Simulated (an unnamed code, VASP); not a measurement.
Two plane-wave programs on Yb

POSCAR

```
Yb
1.0
    0.0000000000      2.6096620394      2.6096620394
    2.6096620394      0.0000000000      2.6096620394
    2.6096620394      2.6096620394      0.0000000000
Yb
1
Direct
    0.0000000000      0.0000000000      0.0000000000
```

Contents of INCAR.step1:

```
PREC = Accurate ; ENCUT = 520
ISMEAR = 1 ; SIGMA = 0.6
LREAL = False ; LASPH = True
NELM = 80 ; NBANDS = 18
GGA = PE ; ALGO = Normal
EDIFF = 1E-4 ; LWAVE = True
LCHARG = False
```

File INCAR.step2:

```
PREC = Accurate ; ENCUT = 520
EDIFF = 1E-7 ; ISMEAR = 1
SIGMA = 0.6 ; LREAL = False
LASPH = True ; NELM = 80
ALGO = Normal ; ISIF = 2
LWAVE = False ; LCHARG = False
METAGGA = R2SCAN ; LMIXTAU = True
NBANDS = 18 ; ISTART = 1
```

File KPOINTS:

```
regular mesh
0
Gamma
  10 10 10
```

Input for the unnamed code:

```yaml
crystal:
  lattice:
    - [0.0, 2.6096620394, 2.6096620394]
    - [2.6096620394, 0.0, 2.6096620394]
    - [2.6096620394, 2.6096620394, 0.0]
  atoms:
    - { symbol: Yb, position: [0.0, 0.0, 0.0] }
hamiltonian:
  xc: r2scan
  pseudopotentials:
    kind: paw
    paw:
      Yb: "pseudopotentials/Yb.paw"
basis:
  ecutwfc: 500
  fft_grid_basis: typed
kpoints:
  mp_grid: { grid: [10, 10, 10], shift: [0, 0, 0] }
magnetization:
  spin_polarized: false
scf:
  occupations: { method: methfessel_paxton, width: 0.6 }
  lower_state_search: "off"
output:
  stress: true
  write_density: true
  write_potential: true
  elf: true
  volumetric_format: npy
```

Alike in both runs: task single point; functional r2SCAN; k mesh 10 × 10 × 10; occupations methfessel-paxton of order 1, width 0.6 eV; no spin polarisation.

|  | VASP | unnamed code |
| --- | --- | --- |
| version | VASP 6.6.1 | unnamed code |
| potentials or method | VASP PAW PBE potentials, release 64 (Yb) | plane waves (500 eV) with PAW, scalar-relativistic |
| plane-wave cutoff (eV) | 520 | 500 |
| valence electrons in the cell | 24 | 24 |

|  | VASP | unnamed code | unnamed code less VASP |
| --- | --- | --- | --- |
| pressure (GPa) | -0.4 | -0.2 | +0.22 |

VASP's potentials were made for PBE, not for r2SCAN. The functional is the same, so the differences come from potentials, cutoffs and numerics.

Spin-orbit coupling is off throughout.

Run times:

- unnamed code: 5.1 s of wall time on 2 threads of an Arm Neoverse V2, started by `dft run input.yaml --threads 2 --pin off --max-ram 5120MiB --backend cpu --events-out ev --progress --plain --runs-dir out`.

Each time is that of a single run on a shared host, so it is rough. A run may also have computed things that aren't shown. The unnamed code was a development build.
